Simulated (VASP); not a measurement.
A run of VASP 6.6.1 is set up as follows.

The input INCAR:

```
  PREC = Accurate
  ENCUT = 520
  EDIFF = 1E-6
  ISMEAR = -1
  SIGMA = 0.05
  LREAL = F
  LASPH = T
  NELM = 150
  ALGO = Normal
  ISIF = 2
  LWAVE = F
  LCHARG = T
  ISPIN = 2
  MAGMOM = 0.616 0.616 0.63 0.63
  LORBIT = 11
  LMAXMIX = 4
  GGA = CA
  LELF = T
  LVHAR = T
  NBANDS = 32
```

Contents of KPOINTS:

```
regular mesh
0
Gamma
  17 17 5
```

File POSCAR:

```
Ni
1.0
    2.4811230406      0.0000000000      0.0000000000
   -1.2405615203      2.1487155831      0.0000000000
    0.0000000000      0.0000000000      8.1346471666
Ni
4
Direct
    1.0000000000      1.0000000000      0.0000000000
    1.0000000000      1.0000000000      0.5000000000
    0.3333333333      0.6666666667      0.2500000000
    0.6666666667      0.3333333333      0.7500000000
```

Potentials or basis: VASP PAW LDA potentials, release 64 (Ni).

Command:

```console
$ cat potpaw_LDA.64/Ni/POTCAR > POTCAR
$ mpirun -np 1 vasp_std > vasp.out
```

(1) Estimate the net moment.

(2) Estimate the pressure.

(3) Estimate the site moments.

## Answers

(1) 2.40 μB per cell.

(2) -15.9 GPa.

(3) Ni +0.60, +0.61 (each value once) μB.

Caveat: the cell stands under tension.

Cost: the LDA single point behind this (4 atoms in its input) took 6.6 min (wall time) on one MPI rank of AMD EPYC (Zen 3). The host was shared with other jobs, which can slow a run.
